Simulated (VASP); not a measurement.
# AlGa3N4 (P1) in VASP: single point with PBEsol

Aim: the single point of AlGa3N4 with PBEsol.

Program: VASP 6.6.1. These are calculated values, not measurements. Logs are shortened: lines on timing, memory, paths and dates and some standing lists are left out, and cuts for length are marked.

### 1 The cell of the first run

The typed cell holds 8 atoms: a = 5.352 Å, b = 3.567 Å, c = 5.419 Å, α = 88.71°, β = 99.37°, γ = 91.63°.

### 2 Single point, PBEsol (atoms moved at random and the cell strained at random)

INCAR

```
PREC = Accurate
ENCUT = 520
EDIFF = 1E-6
ISMEAR = 0
SIGMA = 0.05
LREAL = F
LASPH = T
NELM = 100
ALGO = Normal
ISIF = 2
LWAVE = F
LCHARG = T
GGA = PS
LELF = T
LVHAR = T
NBANDS = 41
```

KPOINTS

```
Automatic mesh
0
Gamma
  6 8 6
```

POSCAR

```
AlGa3N4
1.0
    5.3344449405     -0.0770845558     -0.4239412457
   -0.0474444018      3.5662579811      0.0356295024
   -0.4555004697      0.0617273552      5.3998367465
Al Ga N
1 3 4
Direct
    0.0185357248      0.5103508198      0.6674537835
    0.4893602809      0.5137251151      0.3443162987
    0.4983562619      0.0119212008      0.8692157286
    0.9984035343     -0.0124668267      0.1403614594
    0.1035791508      0.5340111599      0.3170388130
    0.1223092199      0.0135230951      0.8212651934
    0.6273293030     -0.0442009574      0.1670861842
    0.6297265344      0.4731363933      0.6732635392
```

Potentials or basis: VASP PAW PBE potentials, release 64 (Al, Ga_d, N).

Launch:

```bash
$ cat potpaw_PBE.64/Al/POTCAR potpaw_PBE.64/Ga_d/POTCAR potpaw_PBE.64/N/POTCAR > POTCAR
$ mpirun -np 1 vasp_std > vasp.out
```

OUTCAR:

```text
PREC = Accurate
   ENCUT = 520
   EDIFF = 1E-6
   ISMEAR = 0
   LREAL = F
   LASPH = T
   NELM = 100
   ISIF = 2
   GGA = PS

 ion  position               nearest neighbor table
   1  0.019  0.510  0.667-   6 2.00   6 2.02   5 2.02   8 2.09   2 3.08   4 3.13
   2  0.489  0.514  0.344-   8 1.82   7 2.01   5 2.05   1 3.08
   3  0.498  0.012  0.869-   7 1.66   6 1.99   8 2.10   4 2.84
   4  0.998  0.988  0.140-   5 1.91   6 1.95   7 2.01   5 2.21   3 2.84   1 3.13
   5  0.104  0.534  0.317-   4 1.91   1 2.02   2 2.05   4 2.21
   6  0.122  0.014  0.821-   4 1.95   3 1.99   1 2.00   1 2.02
   7  0.627  0.956  0.167-   3 1.66   2 2.01   4 2.01
   8  0.630  0.473  0.673-   2 1.82   1 2.09   3 2.10

  LATTYP: Found a triclinic cell.
 ALAT       =     6.5153574734
 B/A-ratio  =     0.5474375791
 C/A-ratio  =     1.0695926249
 COS(alpha) =     0.0043835732
 COS(beta)  =     0.5291840254
 COS(gamma) =     0.5708080208

  Lattice vectors:

 A1 = (  -5.3818893423,   3.6433425369,   0.4595707481)
 A2 = (  -0.0474444018,   3.5662579811,   0.0356295024)
 A3 = (  -4.8789444708,   0.0153572006,  -4.9758955008)

Analysis of symmetry for initial positions (statically):
=====================================================================
 Subroutine PRICEL returns:
 Original cell was already a primitive cell.

 Routine SETGRP: Setting up the symmetry group for a
 triclinic supercell.

 Subroutine GETGRP returns: Found  1 space group operations
 (whereof  1 operations were pure point group operations)
 out of a pool of  2 trial point group operations.

The static configuration has the point symmetry C_1 .

Analysis of symmetry for dynamics (positions and initial velocities):
=====================================================================
 Subroutine PRICEL returns:
 Original cell was already a primitive cell.

 Routine SETGRP: Setting up the symmetry group for a
 triclinic supercell.

 Subroutine GETGRP returns: Found  1 space group operations
 (whereof  1 operations were pure point group operations)
 out of a pool of  2 trial point group operations.

The dynamic configuration has the point symmetry C_1 .

 Subroutine INISYM returns: Found  1 space group operations
 (whereof  1 operations are pure point group operations),
 and found     1 'primitive' translations

----------------------------------------------------------------------------------------

                                     Primitive cell

  volume of cell :     102.0089

  direct lattice vectors                    reciprocal lattice vectors
     5.334444941 -0.077084556 -0.423941246     0.188758191  0.002352371  0.015895710
    -0.047444402  3.566257981  0.035629502     0.003823934  0.280485645 -0.002883760
    -0.455500470  0.061727355  5.399836747     0.014794176 -0.001666031  0.186457784

  length of vectors
     5.351819413  3.566751522  5.419365999     0.189440920  0.280526533  0.187051192

  position of ions in fractional coordinates (direct lattice)
     0.018535725  0.510350820  0.667453784
     0.489360281  0.513725115  0.344316299
     0.498356262  0.011921201  0.869215729
     0.998403534  0.987533173  0.140361459
     0.103579151  0.534011160  0.317038813
     0.122309220  0.013523095  0.821265193
     0.627329303  0.955799043  0.167086184
     0.629726534  0.473136393  0.673263539

  ion indices of the primitive-cell ions
   primitive index   ion index
                 1           1
                 2           2
                 3           3
                 4           4
                 5           5
                 6           6
                 7           7
                 8           8

----------------------------------------------------------------------------------------

 KPOINTS: Automatic mesh

Automatic generation of k-mesh.
 Grid dimensions read from file:
 generate k-points for:    6    8    6

 Generating k-lattice:

  Cartesian coordinates                     Fractional coordinates (reciprocal lattice)
     0.031459699  0.000392062  0.002649285     0.166666667  0.000000000  0.000000000
     0.000477992  0.035060706 -0.000360470     0.000000000  0.125000000  0.000000000
     0.002465696 -0.000277672  0.031076297    -0.000000000 -0.000000000  0.166666667

  Length of vectors
     0.031573487  0.035065817  0.031175199

  Shift w.r.t. Gamma in fractional coordinates (k-lattice)
     0.000000000  0.000000000  0.000000000

 Subroutine IBZKPT returns following result:
 ===========================================

 Found    148 irreducible k-points:

 Following reciprocal coordinates:
            Coordinates               Weight
  0.000000  0.000000  0.000000      1.000000
  0.166667  0.000000  0.000000      2.000000
  0.333333 -0.000000  0.000000      2.000000
  0.500000 -0.000000  0.000000      1.000000
 -0.000000  0.125000  0.000000      2.000000
  0.166667  0.125000  0.000000      2.000000
[... 16 lines left out ...]
 -0.000000  0.500000  0.000000      1.000000
  0.166667  0.500000 -0.000000      2.000000
 [... further k-points ...]
   k-points           NKPTS =    148   k-points in BZ     NKDIM =    148   number of bands    NBANDS=     41
   number of dos      NEDOS =    301   number of ions     NIONS =      8
   total plane-waves  NPLWV =  44800
   dimension x,y,z NGX =    40 NGY =   28 NGZ =   40
   dimension x,y,z NGXF=    80 NGYF=   56 NGZF=   80
   ions per type =               1   3   4
   NGX,Y,Z   is equivalent  to a cutoff of  12.43, 13.05, 12.27 a.u.
   NGXF,Y,Z  is equivalent  to a cutoff of  24.85, 26.10, 24.54 a.u.
 SYSTEM =  unknown system
   PREC   = accura    normal or accurate (medium, high low for compatibility)
   ISTART =      0    job   : 0-new  1-cont  2-samecut
   ICHARG =      2    charge: 1-file 2-atom 10-const
   ISPIN  =      1    spin polarized calculation?
   LNONCOLLINEAR =      F non collinear calculations
   LSORBIT =      F    spin-orbit coupling
   LASPH  =      T    aspherical Exc in radial PAW
   ENCUT  =  520.0 eV  38.22 Ry    6.18 a.u.   9.95  6.63 10.08*2*pi/ulx,y,z
   NELM   =    100;   NELMIN=  2; NELMDL= -5     # of ELM steps
   EDIFF  = 0.1E-05   stopping-criterion for ELM
   LREAL  =      F    real-space projection
   EDIFFG = 0.1E-04   stopping-criterion for IOM
   NSW    =      0    number of steps for IOM
   IBRION =     -1    ionic relax: 0-MD 1-quasi-New 2-CG
   NFREE  =      0    steps in history (QN), initial steepest desc. (CG)
   ISIF   =      2    stress and relaxation
   ISYM   =      2    0-nonsym 1-usesym 2-fastsym
   POTIM  = 0.5000    time-step for ionic-motion
   TEBEG  =    0.0;   TEEND  =   0.0 temperature during run
   PSTRESS=    0.0 pullay stress
   NELECT =      62.0000    total number of electrons
   NUPDOWN=      -1.0000    fix difference up-down
   EMIN   =  10.00;   EMAX   =-10.00  energy-range for DOS
   EFERMI =   0.00;   METHOD = LEGACY
   ISMEAR =     0;   SIGMA  =   0.05  broadening in eV -4-tet -1-fermi 0-gaus
   EFERMI_NEDOS =   21; number of points for ismear=-14 and -15
   IALGO  =     38    algorithm
   IMIX   =      4    mixing-type and parameters
     AMIX     =   0.40;   BMIX     =  1.00
     AMIX_MAG =   1.60;   BMIX_MAG =  1.00
  volume/ion in A,a.u.               =      12.75        86.05
  Fermi-wavevector in a.u.,A,eV,Ry     =   1.386733  2.620545 26.164376  1.923027
  Thomas-Fermi vector in A             =   2.511021
   LORBIT       =      0    0 simple, 1 ext, 2 COOP (PROOUT), +10 PAW based schemes
   GGA     = PS    functional components
   LHFCALC =     F    Hartree Fock is set to
   AEXX    =    0.0000 exact exchange contribution
   IVDW    =     0    specifies the selected vdW correction
   LEPSILON=     F    determine dielectric tensor
   LRPA    =     F    only Hartree local field effects (RPA)
 non-spin polarized calculation
 Gauss-broadening in eV      SIGMA  =   0.05
  energy-cutoff  :      520.00
  volume of cell :      102.01
 maximum number of plane-waves:      2768
   NGX = 19   NGY = 13   NGZ = 21

 number of electron      61.9999974 magnetization

 Free energy of the ion-electron system (eV)
  ---------------------------------------------------
  ext. energy  EPLUGINS =         0.00000000
  ---------------------------------------------------
  free energy    TOTEN  =       -51.65558515 eV

  energy without entropy =      -51.65558515  energy(sigma->0) =      -51.65558515

 E-fermi :   4.6728     XC(G=0): -11.0509

 val. band max:        4.4048273550   @ k =   0.0000   0.0000   0.0000
 cond. band min:       5.2993072880   @ k =   0.0000   0.0000   0.0000
 fundamental gap:      0.8944799330
 Fermi energy:         4.6728316710

 k-point     1 :       0.0000    0.0000    0.0000
  band No.  band energies     occupation
      1     -11.4196      2.00000
      2     -10.6299      2.00000
      3     -10.1373      2.00000
      4     -10.0318      2.00000
      5      -9.2996      2.00000
      6      -9.2654      2.00000
[... 33 lines left out ...]
     40      12.7636      0.00000
     41      13.5647      0.00000

 k-point     2 :       0.1667    0.0000    0.0000
  band No.  band energies     occupation
      1     -11.3850      2.00000
      2     -10.6123      2.00000
      3     -10.1297      2.00000
      4     -10.0410      2.00000
      5      -9.2927      2.00000
      6      -9.2587      2.00000
[... 33 lines left out ...]
     40      12.8405      0.00000
     41      13.4220      0.00000

 k-point     3 :       0.3333   -0.0000    0.0000
  band No.  band energies     occupation
      1     -11.3139      2.00000
      2     -10.5686      2.00000
      3     -10.1141      2.00000
      4     -10.0642      2.00000
      5      -9.2807      2.00000
      6      -9.2400      2.00000
[... 33 lines left out ...]
     40      12.7985      0.00000
     41      13.2865      0.00000

 k-point     4 :       0.5000   -0.0000    0.0000
  band No.  band energies     occupation
      1     -11.2775      2.00000
      2     -10.5406      2.00000
      3     -10.1065      2.00000
      4     -10.0790      2.00000
      5      -9.2765      2.00000
      6      -9.2421      2.00000
[... 825 lines left out ...]
     40      12.8007      0.00000
     41      12.9154      0.00000

 k-point    23 :      -0.0000    0.5000    0.0000
  band No.  band energies     occupation
      1     -11.1973      2.00000
      2     -10.2554      2.00000
      3     -10.1520      2.00000
      4     -10.0234      2.00000
      5      -9.2889      2.00000
      6      -9.2368      2.00000
[... 33 lines left out ...]
     40      13.1978      0.00000
     41      13.3562      0.00000

 k-point    24 :       0.1667    0.5000   -0.0000
  band No.  band energies     occupation
      1     -11.1856      2.00000
      2     -10.2470      2.00000
      3     -10.1389      2.00000
      4     -10.0232      2.00000
      5      -9.2773      2.00000
      6      -9.2346      2.00000
[... 33 lines left out ...]
     40      12.7986      0.00000
     41      13.1531      0.00000

 [... further k-points ...]
[... 5 lines left out ...]
  --------------------------------------------------------------------------------------
  -------------------------------------------------------------------------------------
  Total       -7.7293872    -17.0783029      4.5908773     -1.3465096     -2.2697140     10.8504517
  in kB     -121.3997154   -268.2361571     72.1054833    -21.1486214    -35.6487032    170.4199466
  external PRESSURE =    -105.8434631 kB  Pullay stress =       0.0000000 kB

 VOLUME and BASIS-vectors are now :
 -----------------------------------------------------------------------------
  energy-cutoff  :      520.00
  volume of cell :      102.01
      direct lattice vectors                 reciprocal lattice vectors
     5.334444941 -0.077084556 -0.423941246     0.188758191  0.002352371  0.015895710
    -0.047444402  3.566257981  0.035629502     0.003823934  0.280485645 -0.002883760
    -0.455500470  0.061727355  5.399836747     0.014794176 -0.001666031  0.186457784

 POSITION                                       TOTAL-FORCE (eV/Angst)
 -----------------------------------------------------------------------------------
     -0.22936      1.85981      3.61447        -1.178275     -0.115824     -0.724965
      2.42926      1.81561      1.67010        -0.341762      0.141346     -0.966883
      2.26196      0.05775      4.48277        -1.573855      0.892423     -6.875467
      5.21514      3.45350      0.36985        -0.470814      0.777127      1.004341
      0.38279      1.91601      1.68707         0.970678     -1.379589      0.732086
      0.27772      0.08949      4.38333        -0.136033     -0.092970     -0.693219
      3.22500      3.37058      0.67034         1.767751     -0.151911      5.677051
      3.03012      1.68034      3.38540         0.962310     -0.070601      1.847056
 -----------------------------------------------------------------------------------
    total drift:                                0.000222      0.001150     -0.000337

  FREE ENERGIE OF THE ION-ELECTRON SYSTEM (eV)
  ---------------------------------------------------
  free  energy   TOTEN  =       -51.6555851489 eV

  energy  without entropy=      -51.6555851489  energy(sigma->0) =      -51.65558515
```

Run time: 11 min. Hardware: 1 thread of Intel Xeon (Emerald Rapids), shared host; peak memory 0.56 GiB.

What came out:

| Item | Value |
| --- | --- |
| Free energy | -51.6556 eV |
| Pressure | -10.6 GPa |
| Largest force | 7.110 eV/Å |
| Band gap on the k mesh | 0.89 eV |

Forces on the atoms (eV/Å):
```
Al  -1.178 -0.116 -0.725
Ga  -0.342  0.141 -0.967
Ga  -1.574  0.892 -6.875
Ga  -0.471  0.777  1.004
N    0.971 -1.380  0.732
N   -0.136 -0.093 -0.693
N    1.768 -0.152  5.677
N    0.962 -0.071  1.847
```

Caveat: the cell differs from its parent crystal (atoms moved at random and the cell strained at random); the stress differs along the axes, from -27 to 7 GPa; the PAW data sets were made with another functional, which shifts forces and pressure a little.
